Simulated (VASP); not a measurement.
# BP (P1) in VASP: further runs

BP is run at these levels: PBE; tasks: single point.

Everything below comes from runs of VASP 6.6.1. Logs are shortened: lines on timing, memory, paths and dates and some standing lists are left out, and cuts for length are marked.

## 1. The cell of the first run

The typed cell holds 2 atoms: a = 3.209 Å, b = 3.209 Å, c = 3.209 Å, α = 60.00°, β = 60.00°, γ = 60.00°.

## 2. Single point, PBE

The input, INCAR:

```
PREC = Accurate ; ENCUT = 500
EDIFF = 1E-6 ; ISMEAR = 0
SIGMA = 0.01 ; LREAL = False
LASPH = True ; NELM = 120
ALGO = Normal ; ISIF = 2
LWAVE = False ; LCHARG = False
GGA = PE ; NBANDS = 11
GGA_COMPAT = False
```

The input, KPOINTS:

```
Automatic mesh
0
Gamma
  5 5 5
```

The input, POSCAR:

```
BP
1.0
    0.0000000000      2.2690000000      2.2690000000
    2.2690000000      0.0000000000      2.2690000000
    2.2690000000      2.2690000000      0.0000000000
B P
1 1
Direct
    0.0061994901      0.0148344148     -0.0231665194
    0.2478363494      0.2448227130      0.2580852446
```

Potentials or basis: VASP PAW PBE potentials, release 64 (B, P).

Command:

```sh
> cat potpaw_PBE.64/B/POTCAR potpaw_PBE.64/P/POTCAR > POTCAR
> mpirun -np 1 vasp_std > vasp.out
```

OUTCAR:

```text
PREC = Accurate
   ENCUT = 500
   EDIFF = 1E-6
   ISMEAR = 0
   LREAL = False
   LASPH = True
   NELM = 120
   ISIF = 2
   GGA = PE

 ion  position               nearest neighbor table
   1  0.006  0.015  0.977-   2 1.88   2 1.97   2 1.99   2 2.02
   2  0.248  0.245  0.258-   1 1.88   1 1.97   1 1.99   1 2.02

  LATTYP: Found a face centered cubic cell.
 ALAT       =     4.5380000000

  Lattice vectors:

 A1 = (   0.0000000000,   2.2690000000,   2.2690000000)
 A2 = (   2.2690000000,   0.0000000000,   2.2690000000)
 A3 = (   2.2690000000,   2.2690000000,   0.0000000000)

Analysis of symmetry for initial positions (statically):
=====================================================================
 Subroutine PRICEL returns:
 Original cell was already a primitive cell.

 Routine SETGRP: Setting up the symmetry group for a
 face centered cubic supercell.

 Subroutine GETGRP returns: Found  1 space group operations
 (whereof  1 operations were pure point group operations)
 out of a pool of 48 trial point group operations.

The static configuration has the point symmetry C_1 .

Analysis of symmetry for dynamics (positions and initial velocities):
=====================================================================
 Subroutine PRICEL returns:
 Original cell was already a primitive cell.

 Routine SETGRP: Setting up the symmetry group for a
 face centered cubic supercell.

 Subroutine GETGRP returns: Found  1 space group operations
 (whereof  1 operations were pure point group operations)
 out of a pool of 48 trial point group operations.

The dynamic configuration has the point symmetry C_1 .

 Subroutine INISYM returns: Found  1 space group operations
 (whereof  1 operations are pure point group operations),
 and found     1 'primitive' translations

----------------------------------------------------------------------------------------

                                     Primitive cell

  volume of cell :      23.3633

  direct lattice vectors                    reciprocal lattice vectors
     0.000000000  2.269000000  2.269000000    -0.220361393  0.220361393  0.220361393
     2.269000000  0.000000000  2.269000000     0.220361393 -0.220361393  0.220361393
     2.269000000  2.269000000  0.000000000     0.220361393  0.220361393 -0.220361393

  length of vectors
     3.208850573  3.208850573  3.208850573     0.381677128  0.381677128  0.381677128

  position of ions in fractional coordinates (direct lattice)
     0.006199490  0.014834415  0.976833481
     0.247836349  0.244822713  0.258085245

  ion indices of the primitive-cell ions
   primitive index   ion index
                 1           1
                 2           2

----------------------------------------------------------------------------------------

 KPOINTS: Automatic mesh

Automatic generation of k-mesh.
 Grid dimensions read from file:
 generate k-points for:    5    5    5

 Generating k-lattice:

  Cartesian coordinates                     Fractional coordinates (reciprocal lattice)
    -0.044072279  0.044072279  0.044072279     0.200000000  0.000000000  0.000000000
     0.044072279 -0.044072279  0.044072279     0.000000000  0.200000000  0.000000000
     0.044072279  0.044072279 -0.044072279     0.000000000  0.000000000  0.200000000

  Length of vectors
     0.076335426  0.076335426  0.076335426

  Shift w.r.t. Gamma in fractional coordinates (k-lattice)
     0.000000000  0.000000000  0.000000000

 Subroutine IBZKPT returns following result:
 ===========================================

 Found     63 irreducible k-points:

 Following reciprocal coordinates:
            Coordinates               Weight
  0.000000  0.000000  0.000000      1.000000
  0.200000  0.000000  0.000000      2.000000
  0.000000  0.200000  0.000000      2.000000
  0.000000  0.000000  0.200000      2.000000
  0.200000  0.200000  0.200000      2.000000
  0.400000  0.000000  0.000000      2.000000
[... 16 lines left out ...]
  0.200000  0.400000  0.400000      2.000000
  0.400000  0.000000  0.200000      2.000000
 [... further k-points ...]
   k-points           NKPTS =     63   k-points in BZ     NKDIM =     63   number of bands    NBANDS=     11
   number of dos      NEDOS =    301   number of ions     NIONS =      2
   total plane-waves  NPLWV =  13824
   dimension x,y,z NGX =    24 NGY =   24 NGZ =   24
   dimension x,y,z NGXF=    48 NGYF=   48 NGZF=   48
   ions per type =               1   1
   NGX,Y,Z   is equivalent  to a cutoff of  12.43, 12.43, 12.43 a.u.
   NGXF,Y,Z  is equivalent  to a cutoff of  24.87, 24.87, 24.87 a.u.
 SYSTEM =  unknown system
   PREC   = accura    normal or accurate (medium, high low for compatibility)
   ISTART =      0    job   : 0-new  1-cont  2-samecut
   ICHARG =      2    charge: 1-file 2-atom 10-const
   ISPIN  =      1    spin polarized calculation?
   LNONCOLLINEAR =      F non collinear calculations
   LSORBIT =      F    spin-orbit coupling
   LASPH  =      T    aspherical Exc in radial PAW
   ENCUT  =  500.0 eV  36.75 Ry    6.06 a.u.   5.85  5.85  5.85*2*pi/ulx,y,z
   NELM   =    120;   NELMIN=  2; NELMDL= -5     # of ELM steps
   EDIFF  = 0.1E-05   stopping-criterion for ELM
   LREAL  =      F    real-space projection
   EDIFFG = 0.1E-04   stopping-criterion for IOM
   NSW    =      0    number of steps for IOM
   IBRION =     -1    ionic relax: 0-MD 1-quasi-New 2-CG
   NFREE  =      0    steps in history (QN), initial steepest desc. (CG)
   ISIF   =      2    stress and relaxation
   ISYM   =      2    0-nonsym 1-usesym 2-fastsym
   POTIM  = 0.5000    time-step for ionic-motion
   TEBEG  =    0.0;   TEEND  =   0.0 temperature during run
   PSTRESS=    0.0 pullay stress
   NELECT =       8.0000    total number of electrons
   NUPDOWN=      -1.0000    fix difference up-down
   EMIN   =  10.00;   EMAX   =-10.00  energy-range for DOS
   EFERMI =   0.00;   METHOD = LEGACY
   ISMEAR =     0;   SIGMA  =   0.01  broadening in eV -4-tet -1-fermi 0-gaus
   EFERMI_NEDOS =   21; number of points for ismear=-14 and -15
   IALGO  =     38    algorithm
   IMIX   =      4    mixing-type and parameters
     AMIX     =   0.40;   BMIX     =  1.00
     AMIX_MAG =   1.60;   BMIX_MAG =  1.00
  volume/ion in A,a.u.               =      11.68        78.83
  Fermi-wavevector in a.u.,A,eV,Ry     =   1.145320  2.164342 17.847562  1.311759
  Thomas-Fermi vector in A             =   2.282009
   LORBIT       =      0    0 simple, 1 ext, 2 COOP (PROOUT), +10 PAW based schemes
   GGA     = PE    functional components
   LHFCALC =     F    Hartree Fock is set to
   AEXX    =    0.0000 exact exchange contribution
   IVDW    =     0    specifies the selected vdW correction
   LEPSILON=     F    determine dielectric tensor
   LRPA    =     F    only Hartree local field effects (RPA)
 non-spin polarized calculation
 Gauss-broadening in eV      SIGMA  =   0.01
  energy-cutoff  :      500.00
  volume of cell :       23.36
 maximum number of plane-waves:       609
   NGX = 11   NGY = 11   NGZ = 11

 number of electron       8.0000000 magnetization

 Free energy of the ion-electron system (eV)
  ---------------------------------------------------
  ext. energy  EPLUGINS =         0.00000000
  ---------------------------------------------------
  free energy    TOTEN  =       -12.80042915 eV

  energy without entropy =      -12.80042915  energy(sigma->0) =      -12.80042915

 E-fermi :   8.0537     XC(G=0): -10.9005

 val. band max:        8.0068694551   @ k =   0.0000   0.0000   0.0000
 cond. band min:       8.6283440433   @ k =   0.4000   0.4000   0.0000
 fundamental gap:      0.6214745882
 Fermi energy:         8.0537390153

 k-point     1 :       0.0000    0.0000    0.0000
  band No.  band energies     occupation
      1      -8.0261      2.00000
      2       6.7166      2.00000
      3       7.6552      2.00000
      4       8.0069      2.00000
      5      10.4583      0.00000
      6      10.6715      0.00000
      7      11.3527      0.00000
      8      14.7952      0.00000
      9      18.9227      0.00000
     10      19.5600      0.00000
     11      19.5682      0.00000

 k-point     2 :       0.2000    0.0000    0.0000
  band No.  band energies     occupation
      1      -7.3148      2.00000
      2       3.8504      2.00000
      3       6.1301      2.00000
      4       6.9834      2.00000
      5      11.3100      0.00000
      6      11.5988      0.00000
      7      12.4445      0.00000
      8      16.4842      0.00000
      9      18.2596      0.00000
     10      18.4224      0.00000
     11      20.3937      0.00000

 k-point     3 :       0.0000    0.2000    0.0000
  band No.  band energies     occupation
      1      -7.3170      2.00000
      2       3.9666      2.00000
      3       6.1165      2.00000
      4       6.8331      2.00000
      5      11.3504      0.00000
      6      11.5911      0.00000
      7      12.3599      0.00000
      8      16.4896      0.00000
      9      18.3493      0.00000
     10      18.4901      0.00000
     11      20.4289      0.00000

 k-point     4 :       0.0000    0.0000    0.2000
  band No.  band energies     occupation
      1      -7.3073      2.00000
      2       3.4699      2.00000
      3       6.6465      2.00000
      4       6.9121      2.00000
      5      11.5832      0.00000
      6      11.9115      0.00000
      7      12.1268      0.00000
      8      16.4558      0.00000
      9      18.0411      0.00000
     10      18.0848      0.00000
     11      20.3127      0.00000
[... 239 lines left out ...]
 k-point    22 :      -0.2000    0.2000   -0.2000
  band No.  band energies     occupation
      1      -5.5185      2.00000
      2       1.1610      2.00000
      3       3.9249      2.00000
      4       4.5253      2.00000
      5      10.0338      0.00000
      6      13.6106      0.00000
      7      14.6240      0.00000
      8      14.9960      0.00000
      9      20.6890      0.00000
     10      22.1617      0.00000
     11      23.1413      0.00000

 k-point    23 :       0.2000    0.4000    0.4000
  band No.  band energies     occupation
      1      -5.5050      2.00000
      2       1.0099      2.00000
      3       3.9675      2.00000
      4       4.6565      2.00000
      5      10.0694      0.00000
      6      13.5444      0.00000
      7      14.6370      0.00000
      8      15.1206      0.00000
      9      20.6548      0.00000
     10      22.0453      0.00000
     11      23.1373      0.00000

 k-point    24 :       0.4000    0.0000    0.2000
  band No.  band energies     occupation
      1      -5.5163      2.00000
      2       1.1897      2.00000
      3       3.6314      2.00000
      4       4.7631      2.00000
      5      10.3626      0.00000
      6      13.1860      0.00000
      7      14.5677      0.00000
      8      14.9705      0.00000
      9      20.9306      0.00000
     10      22.4519      0.00000
     11      23.1921      0.00000

 [... further k-points ...]

------------------------ aborting loop because EDIFF is reached ----------------------------------------

  FORCE on cell =-STRESS in cart. coord.  units (eV):
  Direction    XX          YY          ZZ          XY          YZ          ZX
  --------------------------------------------------------------------------------------
  -------------------------------------------------------------------------------------
  Total        0.3222309      0.2879518      0.2641916      0.5008653     -0.2846893     -0.4222681
  in kB       22.0975568     19.7468064     18.1174088     34.3477281    -19.5230757    -28.9577883
  external PRESSURE =      19.9872573 kB  Pullay stress =       0.0000000 kB

 VOLUME and BASIS-vectors are now :
 -----------------------------------------------------------------------------
  energy-cutoff  :      500.00
  volume of cell :       23.36
      direct lattice vectors                 reciprocal lattice vectors
     0.000000000  2.269000000  2.269000000    -0.220361393  0.220361393  0.220361393
     2.269000000  0.000000000  2.269000000     0.220361393 -0.220361393  0.220361393
     2.269000000  2.269000000  0.000000000     0.220361393  0.220361393 -0.220361393

 POSITION                                       TOTAL-FORCE (eV/Angst)
 -----------------------------------------------------------------------------------
      2.25009      2.23050      0.04773         0.685627      1.099152     -1.317920
      1.14110      1.14794      1.11784        -0.685627     -1.099152      1.317920
 -----------------------------------------------------------------------------------
    total drift:                               -0.000008     -0.000008      0.000017

  FREE ENERGIE OF THE ION-ELECTRON SYSTEM (eV)
  ---------------------------------------------------
  free  energy   TOTEN  =       -12.8004291459 eV

  energy  without entropy=      -12.8004291459  energy(sigma->0) =      -12.80042915
```

Run time: 9.4 s. Hardware: 1 thread of Intel Xeon 6975P-C (Granite Rapids), shared host; peak memory 0.14 GiB.

Results:

| Quantity | Value |
| --- | --- |
| Free energy | -12.8004 eV |
| Pressure | 2.0 GPa |
| Largest force | 1.848 eV/Å |
| Band gap on the k mesh | 0.62 eV, indirect (least direct gap 2.45 eV) |

Forces on the atoms (eV/Å):
```
B    0.686  1.099 -1.318
P   -0.686 -1.099  1.318
```

Levels at points of the mesh, in eV from the valence-band top:
| k point | band 2 | band 3 | band 4 | band 5 | band 6 | band 7 |
| --- | --- | --- | --- | --- | --- | --- |
| (0.00, 0.00, 0.00) | -1.29 | -0.35 | 0.00 | 2.45 | 2.66 | 3.35 |

Caveat: the k points lie up to 0.48 Å⁻¹ apart; forces of over 1 eV/Å act on the atoms, so gaps and moduli don't describe the material at rest. A hybrid or GW would open this gap; PBE tends to underestimate it.

(Continued in part 2 of 3.)
